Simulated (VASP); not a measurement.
# PbO2 (I4_1/amd) in VASP: notebook

PbO2 is run at these levels: LDA, PBE; tasks: relaxation of cell and atoms, single point.

Program: VASP 6.6.1. These are calculated values, not measurements. Logs are shortened: lines on timing, memory, paths and dates and some standing lists are left out, and cuts for length are marked.

## (1) The cell of the first run

It takes space group I4_1/amd (No. 141, tetragonal). Conventional cell: a = 4.300 Å, b = 4.300 Å, c = 10.906 Å, α = 90.00°, β = 90.00°, γ = 90.00°. Pb (site symmetry -4m2) has 6 O at 2.19 to 2.22 Å within 2.9 Å. Within 2.9 Å of O (site symmetry 2mm) lie 3 Pb at 2.19 to 2.22 Å and 2 O at 2.72 Å.

## (2) Relaxation of cell and atoms, LDA

Input file INCAR:

```
ALGO = Normal
EDIFF = 1E-7
EDIFFG = -0.005
ENCUT = 600
GGA = CA
IBRION = 2
ISIF = 3
ISMEAR = -1
LASPH = True
LCHARG = False
LREAL = False
LWAVE = False
NELM = 60
NSW = 80
PREC = Accurate
SIGMA = 0.02
```

Input file KPOINTS:

```
k-points
0
Gamma
  8 8 8
```

Input file POSCAR:

```
PbO2
1.0
   -2.1499939760      2.1499939760      5.4527703860
    2.1499939760     -2.1499939760      5.4527703860
    2.1499939760      2.1499939760     -5.4527703860
Pb O
2 4
Direct
    0.7500000000      0.2500000000      0.5000000000
    0.0000000000      0.0000000000      0.0000000000
    0.5489436310      0.0489436310      0.5000000000
    0.7989436310      0.7989436310      0.0000000000
    0.2010563690      0.2010563690      0.0000000000
    0.9510563690      0.4510563690      0.5000000000
```

Potentials or basis: VASP PAW LDA potentials, release 64 (Pb_d, O).

Command:

```sh
cat potpaw_LDA.64/Pb_d/POTCAR potpaw_LDA.64/O/POTCAR > POTCAR
mpirun -np 1 vasp_std > vasp.out
```

OUTCAR:

```text
EDIFF = 1E-7
   EDIFFG = -0.005
   ENCUT = 600
   GGA = CA
   IBRION = 2
   ISIF = 3
   ISMEAR = -1
   LASPH = True
   LREAL = False
   NELM = 60
   NSW = 80
   PREC = Accurate

 ion  position               nearest neighbor table
   1  0.750  0.250  0.500-   3 2.19   6 2.19   5 2.22   4 2.22   4 2.22   5 2.22   2 3.47   2 3.47
                             2 3.47   2 3.47
   2  0.000  0.000  0.000-   4 2.19   5 2.19   3 2.22   6 2.22   3 2.22   6 2.22   1 3.47   1 3.47
                             1 3.47   1 3.47
   3  0.549  0.049  0.500-   1 2.19   2 2.22   2 2.22
   4  0.799  0.799  0.000-   2 2.19   1 2.22   1 2.22
   5  0.201  0.201  0.000-   2 2.19   1 2.22   1 2.22
   6  0.951  0.451  0.500-   1 2.19   2 2.22   2 2.22

  LATTYP: Found a body centered tetragonal cell.
 ALAT       =     4.2999879520
 C/A-ratio  =     2.5361793786

  Lattice vectors:

 A1 = (  -2.1499939760,   2.1499939760,   5.4527703860)
 A2 = (   2.1499939760,  -2.1499939760,   5.4527703860)
 A3 = (   2.1499939760,   2.1499939760,  -5.4527703860)

Analysis of symmetry for initial positions (statically):
=====================================================================
 Subroutine PRICEL returns:
 Original cell was already a primitive cell.

 Routine SETGRP: Setting up the symmetry group for a
 body centered tetragonal supercell.

 Subroutine GETGRP returns: Found 16 space group operations
 (whereof  8 operations were pure point group operations)
 out of a pool of 16 trial point group operations.

The static configuration has the point symmetry D_2d.
 The point group associated with its full space group is D_4h.

Analysis of symmetry for dynamics (positions and initial velocities):
=====================================================================
 Subroutine PRICEL returns:
 Original cell was already a primitive cell.

 Routine SETGRP: Setting up the symmetry group for a
 body centered tetragonal supercell.

 Subroutine GETGRP returns: Found 16 space group operations
 (whereof  8 operations were pure point group operations)
 out of a pool of 16 trial point group operations.

The dynamic configuration has the point symmetry D_2d.
 The point group associated with its full space group is D_4h.

 Subroutine INISYM returns: Found 16 space group operations
 (whereof  8 operations are pure point group operations),
 and found     1 'primitive' translations

----------------------------------------------------------------------------------------

                                     Primitive cell

  volume of cell :     100.8212

  direct lattice vectors                    reciprocal lattice vectors
    -2.149993976  2.149993976  5.452770386     0.000000000  0.232558791  0.091696507
     2.149993976 -2.149993976  5.452770386     0.232558791  0.000000000  0.091696507
     2.149993976  2.149993976 -5.452770386     0.232558791  0.232558791  0.000000000

  length of vectors
     6.243208556  6.243208556  6.243208556     0.249983681  0.249983681  0.328887796

  position of ions in fractional coordinates (direct lattice)
     0.750000000  0.250000000  0.500000000
     0.000000000  0.000000000  0.000000000
     0.548943631  0.048943631  0.500000000
     0.798943631  0.798943631  0.000000000
     0.201056369  0.201056369  0.000000000
     0.951056369  0.451056369  0.500000000

  ion indices of the primitive-cell ions
   primitive index   ion index
                 1           1
                 2           2
                 3           3
                 4           4
                 5           5
                 6           6

----------------------------------------------------------------------------------------

 KPOINTS: k-points

Automatic generation of k-mesh.
 Grid dimensions read from file:
 generate k-points for:    8    8    8

 Generating k-lattice:

  Cartesian coordinates                     Fractional coordinates (reciprocal lattice)
     0.000000000  0.029069849  0.011462063     0.125000000 -0.000000000  0.000000000
     0.029069849  0.000000000  0.011462063    -0.000000000  0.125000000  0.000000000
     0.029069849  0.029069849  0.000000000     0.000000000  0.000000000  0.125000000

  Length of vectors
     0.031247960  0.031247960  0.041110975

  Shift w.r.t. Gamma in fractional coordinates (k-lattice)
     0.000000000  0.000000000  0.000000000

 Subroutine IBZKPT returns following result:
 ===========================================

 Found     59 irreducible k-points:

 Following reciprocal coordinates:
            Coordinates               Weight
  0.000000  0.000000  0.000000      1.000000
  0.125000 -0.000000  0.000000      8.000000
  0.250000 -0.000000  0.000000      8.000000
  0.375000 -0.000000  0.000000      8.000000
  0.500000 -0.000000  0.000000      4.000000
  0.125000  0.125000  0.000000      8.000000
[... 16 lines left out ...]
  0.250000  0.125000  0.125000     16.000000
  0.375000  0.125000  0.125000      8.000000
 [... further k-points ...]
   k-points           NKPTS =     59   k-points in BZ     NKDIM =     59   number of bands    NBANDS=     31
   number of dos      NEDOS =    301   number of ions     NIONS =      6
   total plane-waves  NPLWV = 125000
   dimension x,y,z NGX =    50 NGY =   50 NGZ =   50
   dimension x,y,z NGXF=   100 NGYF=  100 NGZF=  100
   ions per type =               2   4
   NGX,Y,Z   is equivalent  to a cutoff of  13.31, 13.31, 13.31 a.u.
   NGXF,Y,Z  is equivalent  to a cutoff of  26.63, 26.63, 26.63 a.u.
 SYSTEM =  unknown system
   PREC   = accura    normal or accurate (medium, high low for compatibility)
   ISTART =      0    job   : 0-new  1-cont  2-samecut
   ICHARG =      2    charge: 1-file 2-atom 10-const
   ISPIN  =      1    spin polarized calculation?
   LNONCOLLINEAR =      F non collinear calculations
   LSORBIT =      F    spin-orbit coupling
   LASPH  =      T    aspherical Exc in radial PAW
   ENCUT  =  600.0 eV  44.10 Ry    6.64 a.u.  12.47 12.47 12.47*2*pi/ulx,y,z
   NELM   =     60;   NELMIN=  2; NELMDL= -5     # of ELM steps
   EDIFF  = 0.1E-06   stopping-criterion for ELM
   LREAL  =      F    real-space projection
   EDIFFG = -.5E-02   stopping-criterion for IOM
   NSW    =     80    number of steps for IOM
   IBRION =      2    ionic relax: 0-MD 1-quasi-New 2-CG
   NFREE  =      1    steps in history (QN), initial steepest desc. (CG)
   ISIF   =      3    stress and relaxation
   ISYM   =      2    0-nonsym 1-usesym 2-fastsym
   POTIM  = 0.5000    time-step for ionic-motion
   TEBEG  =    0.0;   TEEND  =   0.0 temperature during run
   PSTRESS=    0.0 pullay stress
   NELECT =      52.0000    total number of electrons
   NUPDOWN=      -1.0000    fix difference up-down
   EMIN   =  10.00;   EMAX   =-10.00  energy-range for DOS
   EFERMI =   0.00;   METHOD = LEGACY
   ISMEAR =    -1;   SIGMA  =   0.02  broadening in eV -4-tet -1-fermi 0-gaus
   EFERMI_NEDOS =   21; number of points for ismear=-14 and -15
   IALGO  =     38    algorithm
   IMIX   =      4    mixing-type and parameters
     AMIX     =   0.40;   BMIX     =  1.00
     AMIX_MAG =   1.60;   BMIX_MAG =  1.00
  volume/ion in A,a.u.               =      16.80       113.40
  Fermi-wavevector in a.u.,A,eV,Ry     =   1.312881  2.480985 23.451773  1.723657
  Thomas-Fermi vector in A             =   2.443243
   LORBIT       =      0    0 simple, 1 ext, 2 COOP (PROOUT), +10 PAW based schemes
   GGA     = CA    functional components
   LHFCALC =     F    Hartree Fock is set to
   AEXX    =    0.0000 exact exchange contribution
   IVDW    =     0    specifies the selected vdW correction
   LEPSILON=     F    determine dielectric tensor
   LRPA    =     F    only Hartree local field effects (RPA)
 conjugate gradient relaxation of ions
 non-spin polarized calculation
  energy-cutoff  :      600.00
  volume of cell :      100.82
 maximum number of plane-waves:      3405
 NGX is ok and might be reduce to    50

--------------------------------------- Ionic step        1  -------------------------------------------

 number of electron      52.0000002 magnetization

 Free energy of the ion-electron system (eV)
  ---------------------------------------------------
  ext. energy  EPLUGINS =         0.00000000
  ---------------------------------------------------
  free energy    TOTEN  =       -36.02606891 eV

  energy without entropy =      -36.02560748  energy(sigma->0) =      -36.02583819

------------------------ aborting loop because EDIFF is reached ----------------------------------------

  FORCE on cell =-STRESS in cart. coord.  units (eV):
  Direction    XX          YY          ZZ          XY          YZ          ZX
  --------------------------------------------------------------------------------------
  -------------------------------------------------------------------------------------
  Total       -4.5087949     -4.5087949     -4.9987131      0.0000000      0.0000000      0.0000000
  in kB      -71.6505253    -71.6505253    -79.4359518      0.0000000      0.0000000      0.0000000
  external PRESSURE =     -74.2456675 kB  Pullay stress =       0.0000000 kB
[... 101 lines left out ...]
  FREE ENERGIE OF THE ION-ELECTRON SYSTEM (eV)
  ---------------------------------------------------
  free  energy   TOTEN  =       -36.1791364502 eV

  energy  without entropy=      -36.1786966294  energy(sigma->0) =      -36.17891654

[... ionic steps 4 to 9 ...]

--------------------------------------- Ionic step       10  -------------------------------------------

 number of electron      52.0000000 magnetization

------------------------ aborting loop because EDIFF is reached ----------------------------------------
[... 75 lines left out ...]
--------------------------------------- Ionic step       12  -------------------------------------------

 number of electron      52.0000000 magnetization

 Free energy of the ion-electron system (eV)
  ---------------------------------------------------
  ext. energy  EPLUGINS =         0.00000000
  ---------------------------------------------------
  free energy    TOTEN  =       -36.19036822 eV

  energy without entropy =      -36.18991320  energy(sigma->0) =      -36.19014071

 E-fermi :   2.6147     XC(G=0): -10.4037

 val. band max:        2.5503266962   @ k =   0.2500   0.2500   0.2500
 cond. band min:       2.9214550811   @ k =  -0.1250  -0.1250   0.1250
 fundamental gap:      0.3711283849
 Fermi energy:         2.6147338878

 k-point     1 :       0.0000    0.0000    0.0000
  band No.  band energies     occupation
      1     -15.2865      2.00000
      2     -15.0289      2.00000
      3     -14.9707      2.00000
      4     -14.6038      2.00000
      5     -12.4893      2.00000
      6     -12.4293      2.00000
[... 805 lines left out ...]
     30      10.1311      0.00000
     31      10.9285      0.00000

 [... further k-points ...]

------------------------ aborting loop because EDIFF is reached ----------------------------------------

  FORCE on cell =-STRESS in cart. coord.  units (eV):
  Direction    XX          YY          ZZ          XY          YZ          ZX
  --------------------------------------------------------------------------------------
  -------------------------------------------------------------------------------------
  Total       -0.0139856     -0.0139856      0.0230691      0.0000000      0.0000000      0.0000000
  in kB       -0.2381743     -0.2381743      0.3928667      0.0000000      0.0000000      0.0000000
  external PRESSURE =      -0.0278273 kB  Pullay stress =       0.0000000 kB
[... 21 lines left out ...]
  FREE ENERGIE OF THE ION-ELECTRON SYSTEM (eV)
  ---------------------------------------------------
  free  energy   TOTEN  =       -36.1903682238 eV

  energy  without entropy=      -36.1899132006  energy(sigma->0) =      -36.19014071

 reached required accuracy - stopping structural energy minimisation
```

Run time: 79 min. Hardware: 1 thread of Intel Xeon 8259CL, shared host; peak memory 0.41 GiB.

What came out:

| Quantity | Value |
| --- | --- |
| Free energy | -36.1904 eV |
| Relaxed volume | 15.68 Å³/atom |
| Relaxed cell | a = 6.134 Å, b = 6.134 Å, c = 6.134 Å, α = 140.12°, β = 140.12°, γ = 57.67° |
| Space group after relaxing (to 0.1 Å) | I4_1/amd (No. 141) |
| Energy gained by relaxing | 27.4 meV/atom |
| Ionic steps | 12 |
| Pressure after relaxing | 0.0 GPa |
| Largest force after relaxing | 0.003 eV/Å |
| Band gap on the k mesh | zero (bands 26 and 27 overlap by 0.08 eV) |

Forces in eV/Å, atoms in the order of the input:
```
Pb   0.000  0.000  0.000
Pb   0.000  0.000  0.000
O    0.000  0.000  0.003
O    0.000  0.000  0.003
O    0.000  0.000 -0.003
O    0.000  0.000 -0.003
```

The path:
| step | energy change (eV) | largest force (eV/Å) | pressure (GPa) | volume (Å³) |
| --- | --- | --- | --- | --- |
| 1 | 0.0000 | 0.2067 | -7.42 | 100.82 |
| 2 | -0.0294 | 0.6387 | 8.10 | 89.88 |
| 3 | -0.1531 | 0.1960 | -0.24 | 94.78 |
| 4 | -0.1531 | 0.2052 | -0.08 | 94.66 |
| 5 | -0.1636 | 0.0430 | 0.11 | 94.09 |
| 6 | -0.1641 | 0.0008 | 0.18 | 93.93 |
| 7 | -0.1642 | 0.0172 | -0.16 | 94.17 |
| 8 | -0.1642 | 0.0104 | -0.03 | 94.07 |
| 9 | -0.1642 | 0.0100 | -0.01 | 94.06 |
| 10 | -0.1642 | 0.0100 | -0.01 | 94.06 |
| 11 | -0.1642 | 0.0084 | -0.01 | 94.07 |
| 12 | -0.1643 | 0.0033 | 0.00 | 94.08 |

Final structure:
```cif
data_structure
_symmetry_space_group_name_H-M 'P 1'
_symmetry_Int_Tables_number 1
_cell_length_a 6.1345
_cell_length_b 6.1345
_cell_length_c 6.1345
_cell_angle_alpha 140.120
_cell_angle_beta 140.120
_cell_angle_gamma 57.671
_cell_volume 94.08
loop_
_atom_site_label
_atom_site_type_symbol
_atom_site_fract_x
_atom_site_fract_y
_atom_site_fract_z
_atom_site_occupancy
Pb1 Pb 0.75000 0.25000 0.50000 1
Pb2 Pb 0.00000 0.00000 0.00000 1
O1 O 0.54858 0.04858 0.50000 1
O2 O 0.79858 0.79858 0.00000 1
O3 O 0.20142 0.20142 0.00000 1
O4 O 0.95142 0.45142 0.50000 1
```

Caveat: semilocal functionals underestimate gaps, and a narrow one can read as zero; spin-orbit coupling is left out, which moves the levels of the heavy elements.

## (3) Single point, LDA

This run uses another cell than the first one, of 15.66 Å³/atom.

Input file INCAR:

```
PREC     = Accurate       # precision mode
ENCUT    = 520            # plane-wave cutoff, eV
EDIFF    = 1E-6           # SCF threshold, eV
ISMEAR   = -1             # smearing method
SIGMA    = 0.02           # smearing width, eV
LREAL    = False          # projectors in reciprocal space
LASPH    = True           # aspherical terms in the spheres
NELM     = 60             # most SCF steps
ALGO     = Normal         # electronic algorithm
ISIF     = 2              # what is computed and relaxed
LWAVE    = False          # write WAVECAR
LCHARG   = False          # write CHGCAR
NBANDS   = 35             # bands
```

Input file KPOINTS:

```
regular mesh
0
Gamma
  8 8 8
```

Input file POSCAR:

```
PbO2
1.0
   -2.0917150739      2.0917150739      5.3689477188
    2.0917150739     -2.0917150739      5.3689477188
    2.0917150739      2.0917150739     -5.3689477188
Pb O
2 4
Direct
    0.7500000000      0.2500000000      0.5000000000
    0.0000000000      0.0000000000      0.0000000000
    0.5486997283      0.0486997283      0.5000000000
    0.7986997283      0.7986997283      0.0000000000
    0.2013002717      0.2013002717      0.0000000000
    0.9513002717      0.4513002717      0.5000000000
```

Potentials or basis: VASP PAW LDA potentials, release 64 (Pb_d, O).

Command:

```sh
cat potpaw_LDA.64/Pb_d/POTCAR potpaw_LDA.64/O/POTCAR > POTCAR
mpirun -np 1 vasp_std > vasp.out
```

Wall time 6.9 min (1 thread of Oxide Virtual Turin-like, shared host); peak memory 0.32 GiB.

The run converged. Its results:

```
Free energy            : -36.1687 eV
Pressure               : 0.4 GPa
Largest force          : 0.026 eV/Å
Band gap on the k mesh : zero (bands 26 and 27 overlap by 0.07 eV)
```

Forces on the atoms (eV/Å):
```
Pb   0.000  0.000  0.000
Pb   0.000  0.000  0.000
O    0.000  0.000 -0.026
O    0.000  0.000 -0.026
O    0.000  0.000  0.026
O    0.000  0.000  0.026
```

Stress tensor (GPa, compression positive):
```
0.29 0.00 0.00
0.00 0.29 0.00
0.00 0.00 0.61
```

Levels at points of the mesh, in eV from the Fermi level:
```csv
k point,band 24,band 25,band 26,band 27,band 28,band 29
"(0.00, 0.00, 0.00)",-0.64,-0.41,-0.41,-0.13,3.49,8.11
"(0.50, 0.00, 0.00)",-0.56,-0.44,-0.20,2.92,4.02,7.06
"(0.50, 0.50, 0.00)",-0.56,-0.10,-0.10,4.88,4.88,6.97
"(0.50, 0.50, 0.50)",-0.82,-0.33,-0.33,2.30,2.30,6.92
```

Caveat: semilocal functionals underestimate gaps, and a narrow one can read as zero; spin-orbit coupling is left out, which moves the levels of the heavy elements.

## (4) Single point, PBE

This run uses another cell than the first one, of 16.00 Å³/atom.

Input file INCAR:

```
  PREC = Accurate
  ENCUT = 520
  EDIFF = 1E-7
  ISMEAR = -1
  SIGMA = 0.02
  LREAL = F
  LASPH = T
  NELM = 80
  ALGO = Normal
  ISIF = 2
  LWAVE = F
  LCHARG = T
  GGA = PE
  LELF = T
  LVHAR = T
  NBANDS = 35
```

Input file KPOINTS:

```
Automatic mesh
0
Gamma
  8 8 8
```

Input file POSCAR:

```
PbO2
1.0
   -2.1141963130      2.1141963130      5.3707170953
    2.1141963130     -2.1141963130      5.3707170953
    2.1141963130      2.1141963130     -5.3707170953
Pb O
2 4
Direct
    0.7500000000      0.2500000000      0.5000000000
    0.0000000000      0.0000000000      0.0000000000
    0.5479048298      0.0479048298      0.5000000000
    0.7979048298      0.7979048298      0.0000000000
    0.2020951702      0.2020951702      0.0000000000
    0.9520951702      0.4520951702      0.5000000000
```

Potentials or basis: VASP PAW PBE potentials, release 64 (Pb_d, O).

Command:

```sh
cat potpaw_PBE.64/Pb_d/POTCAR potpaw_PBE.64/O/POTCAR > POTCAR
mpirun -np 1 vasp_std > vasp.out
```

It took 8 min on 1 thread of Oxide Virtual Turin-like, shared host; peak memory 0.38 GiB.

Results (log left out):

```yaml
Free_energy: -31.4929 eV
Pressure: 5.7 GPa
Largest_force: 0.130 eV/Å
Band_gap_on_the_k_mesh: zero (bands 26 and 27 overlap by 0.06 eV)
```

Forces on the atoms (eV/Å):
```
Pb   0.000  0.000  0.000
Pb   0.000  0.000  0.000
O    0.000  0.000 -0.130
O    0.000  0.000 -0.130
O    0.000  0.000  0.130
O    0.000  0.000  0.130
```

Stress tensor (GPa, compression positive):
```
5.37 0.00 0.00
0.00 5.37 0.00
0.00 0.00 6.27
```

Levels at points of the mesh, in eV from the Fermi level:
| k point | band 24 | band 25 | band 26 | band 27 | band 28 | band 29 |
| --- | --- | --- | --- | --- | --- | --- |
| (0.00, 0.00, 0.00) | -0.61 | -0.40 | -0.40 | -0.12 | 3.36 | 8.47 |
| (0.50, 0.00, 0.00) | -0.55 | -0.43 | -0.21 | 2.82 | 3.91 | 7.17 |
| (0.50, 0.50, 0.00) | -0.53 | -0.10 | -0.10 | 4.76 | 4.76 | 7.03 |
| (0.50, 0.50, 0.50) | -0.78 | -0.33 | -0.33 | 2.18 | 2.18 | 7.25 |

Caveat: the cell stands under pressure; semilocal functionals underestimate gaps, and a narrow one can read as zero; spin-orbit coupling is left out, which moves the levels of the heavy elements.

## (5) Overview

```csv
task,level,potentials or basis,cell,cutoff (eV),gap on the mesh (eV),pressure (GPa),largest force (eV/Å)
relaxation of cell and atoms,LDA,"VASP PAW LDA potentials, release 64 (Pb_d, O)","relaxed from a = 6.243 Å, angles 139.7, 139.7, 58.3°, 6 atoms, atomic positions A",600,none,0.0,-
single point,LDA,"VASP PAW LDA potentials, release 64 (Pb_d, O)","a = 6.130 Å, angles 140.1, 140.1, 57.7°, 6 atoms, atomic positions B",520,none,0.4,0.03
single point,PBE,"VASP PAW PBE potentials, release 64 (Pb_d, O)","a = 6.147 Å, angles 139.8, 139.8, 58.2°, 6 atoms, atomic positions C",520,none,5.7,0.13
```

Alike in all rows: no spin polarisation; k mesh 8 × 8 × 8; smearing fermi-dirac 0.02 eV.

Caveats: semilocal functionals underestimate gaps, and a narrow one can read as zero; spin-orbit coupling is left out, which moves the levels of the heavy elements; the cell stands under pressure (at least some runs).

Absolute energies hang on the potentials; compare differences alone.

The gap in the log of VASP goes by the Fermi energy; the results here count the filled bands.